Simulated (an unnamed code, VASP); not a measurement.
# ScAlN2: VASP beside the unnamed code

```
CELL_PARAMETERS angstrom
0.00000 4.69300 4.69300
4.69300 0.00000 4.69300
4.69300 4.69300 0.00000
ATOMIC_POSITIONS crystal
Sc 0.50000 0.50000 0.50000
Sc 0.75000 0.75000 0.75000
Al 0.25000 0.25000 0.25000
Al 0.00000 0.00000 0.00000
N 0.62500 0.62500 0.62500
N 0.62500 0.62500 0.12500
N 0.62500 0.12500 0.62500
N 0.12500 0.62500 0.62500
```

Alike in both runs: task single point; functional PBE; k mesh 8 × 8 × 8; occupations gaussian, width 0.1 eV; collinear spin.

```csv
,VASP,unnamed code
version,VASP 6.6.1,unnamed code
potentials or method,"VASP PAW PBE potentials, release 64 (Sc_sv, Al, N)","scalar-relativistic, plane waves, PAW"
plane-wave cutoff (eV),520,420
valence electrons in the cell,48,48
```

```tsv
	VASP	unnamed code	unnamed code less VASP
gap on the k mesh at the Fermi level (eV)	none	none	-
pressure (GPa)	-0.8	0.0	+0.77
net moment per atom (μB)	0.00	0.50	+0.500
size of the moment on the site where the two differ most (μB)	0.00	0.80	+0.800
```

The net moments are unlike, so the other rows may belong to different states. Site moments also hang on the region over which each program counts them. A gap of «none» marks a metal or a gap that the smearing closes. The unnamed code's warnings: stability check not made.

How long it took:

|  | VASP | unnamed code |
| --- | --- | --- |
| wall time | not given | 136 s |
| run on | 1 core | 1 thread |
| processor | Intel Xeon 6975P-C (Granite Rapids) | Arm Neoverse V2 |
| launch command | `mpirun -np 1 vasp_std > vasp.out` | `dft run input.yaml --threads 1 --pin off --max-ram 2560MiB --backend cpu --events-out ev --progress --plain --runs-dir out` |

Each time is that of a single run on a shared host, so it is rough. A time includes anything else that the run computed. The unnamed code was a development build.
